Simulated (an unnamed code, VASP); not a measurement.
## One calculation of Si4O7, two programs

File INCAR:

```
SYSTEM = Si4O7
  PREC = Accurate
  ENCUT = 520
  EDIFF = 1E-7
  ISMEAR = 0
  SIGMA = 0.05
  LREAL = .FALSE.
  LASPH = .TRUE.
  NELM = 60
  ALGO = Normal
  ISIF = 2
  LWAVE = .FALSE.
  LCHARG = .FALSE.
  GGA = PE
  NBANDS = 40
```

Contents of KPOINTS:

```
Automatic mesh
0
G
  6 6 6
  0 0 0
```

POSCAR

```
Si4O7
1.0
    0.0000000000      4.2357990674     -2.6899428419
    0.0000000000     -4.2357990674     -2.6899428419
   -4.2357990674      0.0000000000      2.6899428419
Si O
4 7
Direct
    0.2500000000      0.7500000000      0.5000000000
    0.7500000000      0.2500000000      0.5000000000
    0.0000000000      0.0000000000      1.0000000000
    0.5000000000      0.5000000000      1.0000000000
    1.0000000000      0.3069827092      0.3069827092
    0.5569827092      0.7500000000      0.8069827092
    0.0569827092      0.2500000000      0.8069827092
    0.0000000000      0.6930172908      0.6930172908
    0.4373990506      0.1930172908      0.6304163414
    0.9430172908      0.7500000000      0.1930172908
    0.4430172908      0.2500000000      0.1930172908
```

Input for the unnamed code:

```yaml
crystal:
  lattice:
    - [0.0, 4.2357990674, -2.6899428419]
    - [0.0, -4.2357990674, -2.6899428419]
    - [-4.2357990674, 0.0, 2.6899428419]
  atoms:
    - { symbol: Si, position: [0.25, 0.75, 0.5] }
    - { symbol: Si, position: [0.75, 0.25, 0.5] }
    - { symbol: Si, position: [0.0, 0.0, 1.0] }
    - { symbol: Si, position: [0.5, 0.5, 1.0] }
    - { symbol: O, position: [1.0, 0.3069827092, 0.3069827092] }
    - { symbol: O, position: [0.5569827092, 0.75, 0.8069827092] }
    - { symbol: O, position: [0.0569827092, 0.25, 0.8069827092] }
    - { symbol: O, position: [0.0, 0.6930172908, 0.6930172908] }
    - { symbol: O, position: [0.4373990506, 0.1930172908, 0.6304163414] }
    - { symbol: O, position: [0.9430172908, 0.75, 0.1930172908] }
    - { symbol: O, position: [0.4430172908, 0.25, 0.1930172908] }
basis:
  ecutwfc: 420
kpoints:
  mp_grid: { grid: [6, 6, 6] }
hamiltonian:
  xc: pbe
  pseudopotentials: { kind: paw, paw: { folder: soft_1 } }
scf:
  occupations: { method: gaussian, width: 0.05 }
output:
  forces: true
  stress: true
  eigenvalues: true
```

Change from the starting cell: O vacancy; atom 9 moved 0.000 of the way to it and -0.375 Å across, host rigid.

Alike in both runs: task single point; functional PBE; k mesh 6 × 6 × 6; occupations gaussian, width 0.05 eV; no spin polarisation.

```csv
,VASP,unnamed code
version,VASP 6.6.1,unnamed code
potentials or method,"VASP PAW PBE potentials, release 64 (Si, O)","scalar-relativistic, plane waves, PAW"
plane-wave cutoff (eV),520,420
valence electrons in the cell,58,58
```

```tsv
	VASP	unnamed code	unnamed code less VASP
gap on the k mesh at the Fermi level (eV)	1.78	1.79	+0.010
least direct gap on the mesh (eV)	2.15	2.16	+0.011
pressure (GPa)	-0.6	-0.9	-0.23
traceless stress, the component that is largest in VASP (GPa)	2.77	2.98	+0.209
rms of the force components (eV/Å)	0.955	0.951	-0.0039
```

Atom by atom the forces differ by 0.012 eV/Å (rms over components).

Time and hardware:

|  | unnamed code | VASP |
| --- | --- | --- |
| wall time | 8.3 s | not given |
| run on | 4 threads | 1 core |
| processor | Arm Neoverse V1 | Intel Xeon Platinum 8488C (Sapphire Rapids) |
| launch command | `dft run input.yaml --threads 4 --pin off --max-ram 8192MiB --backend cpu --events-out ev --progress --plain --runs-dir out` | `mpirun -np 1 vasp_std > vasp.out` |

Each time is that of a single run on a host shared with other jobs, which can slow it. A run may also have computed things that aren't shown. The unnamed code was a development build. These times show the scale of the cost.
